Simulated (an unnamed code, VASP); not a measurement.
Two plane-wave programs on SnO

The input INCAR:

```
SYSTEM = SnO
PREC     = Accurate       ! precision mode
ENCUT    = 520            ! plane-wave cutoff, eV
EDIFF    = 1E-6           ! SCF threshold, eV
ISMEAR   = 0              ! smearing method
SIGMA    = 0.05           ! smearing width, eV
LREAL    = .False.        ! projectors in reciprocal space
LASPH    = .True.         ! aspherical terms in the spheres
NELM     = 80             ! most SCF steps
ALGO     = Normal         ! electronic algorithm
ISIF     = 2              ! what is computed and relaxed
LWAVE    = .False.        ! write WAVECAR
LCHARG   = .True.         ! write CHGCAR
GGA      = PS             ! functional
LVHAR    = .True.       
NBANDS   = 72             ! bands
KPAR     = 4
```

The input KPOINTS:

```
regular mesh
0
Gamma
  8 5 3
  0 0 0
```

The input POSCAR:

```
SnO
1.0
   -3.3156086772      0.0000000000      0.0000000000
    0.0000000000     -5.7050005398      0.0000000000
   -0.8289021693      1.4262501350     11.6824937061
Sn O
6 6
Direct
   -0.2209228552      0.9871347336      0.8836914207
   -0.0542561885      0.8204680669      0.2170247540
   -0.1375895218      0.9038014002      0.5503580874
    0.3207438115      0.4130443101      0.7170247540
    0.4874104782      0.2463776434      0.0503580874
    0.4040771448      0.3297109768      0.3836914207
   -0.2373938948      0.3520372650      0.9495755793
   -0.0707272282      0.1853705984      0.2829089126
   -0.1540605615      0.2687039317      0.6162422460
    0.3042727718      1.0810838580      0.7829089126
    0.4709394385      0.9144171913      0.1162422460
    0.3876061052      0.9977505246      0.4495755793
```

Input for the unnamed code:

```yaml
crystal:
  lattice:
    - [-3.3156086772, 0.0, 0.0]
    - [0.0, -5.7050005398, 0.0]
    - [-0.8289021693, 1.426250135, 11.6824937061]
  atoms:
    - { symbol: Sn, position: [-0.2209228552, 0.9871347336, 0.8836914207] }
    - { symbol: Sn, position: [-0.0542561885, 0.8204680669, 0.217024754] }
    - { symbol: Sn, position: [-0.1375895218, 0.9038014002, 0.5503580874] }
    - { symbol: Sn, position: [0.3207438115, 0.4130443101, 0.717024754] }
    - { symbol: Sn, position: [0.4874104782, 0.2463776434, 0.0503580874] }
    - { symbol: Sn, position: [0.4040771448, 0.3297109768, 0.3836914207] }
    - { symbol: O, position: [-0.2373938948, 0.352037265, 0.9495755793] }
    - { symbol: O, position: [-0.0707272282, 0.1853705984, 0.2829089126] }
    - { symbol: O, position: [-0.1540605615, 0.2687039317, 0.616242246] }
    - { symbol: O, position: [0.3042727718, 1.081083858, 0.7829089126] }
    - { symbol: O, position: [0.4709394385, 0.9144171913, 0.116242246] }
    - { symbol: O, position: [0.3876061052, 0.9977505246, 0.4495755793] }
basis:
  ecutwfc: 420
kpoints:
  mp_grid: { grid: [8, 5, 3] }
hamiltonian:
  xc: pbesol
scf:
  occupations: { method: gaussian, width: 0.05 }
output:
  forces: true
  stress: true
  eigenvalues: true
```

Alike in both runs: task single point; functional PBEsol; k mesh 8 × 5 × 3; occupations gaussian, width 0.05 eV; no spin polarisation.

|  | VASP | unnamed code |
| --- | --- | --- |
| version | VASP 6.6.1 | unnamed code |
| potentials or method | VASP PAW PBE potentials, release 64 (Sn_d, O) | scalar-relativistic, plane waves, PAW |
| plane-wave cutoff (eV) | 520 | 420 |
| valence electrons in the cell | 120 | 120 |

The unnamed code gave:

- gap on the k mesh at the Fermi level (eV): 0.61
- least direct gap on the mesh (eV): 0.61
- pressure (GPa): 11.2
- traceless stress, the component that is largest in VASP (GPa): 10.11
- rms of the force components (eV/Å): 4.678

Task: Estimate VASP's values.

Result: gap on the k mesh at the Fermi level (eV): 0.61; least direct gap on the mesh (eV): 0.61; pressure (GPa): 10.9; traceless stress, the component that is largest in VASP (GPa): 9.60; rms of the force components (eV/Å): 4.412.

VASP's potentials were made for PBE, not for PBEsol. Atom by atom the forces differ by 0.289 eV/Å (rms over components). The functional is the same, so the differences come from potentials, cutoffs and numerics.

Cost of the runs:

- unnamed code: 79 s of wall time on 2 threads of an Intel Xeon at 2.5 GHz (Skylake/Cascade Lake), started by `dft run input.yaml --threads 2 --pin off --max-ram 5120MiB --backend cpu --events-out ev --progress --plain --runs-dir out`.

Each time is that of a single run on a shared host, so it is rough. A run may also have computed things that aren't shown. The unnamed code was a development build. These times show the scale of the cost.
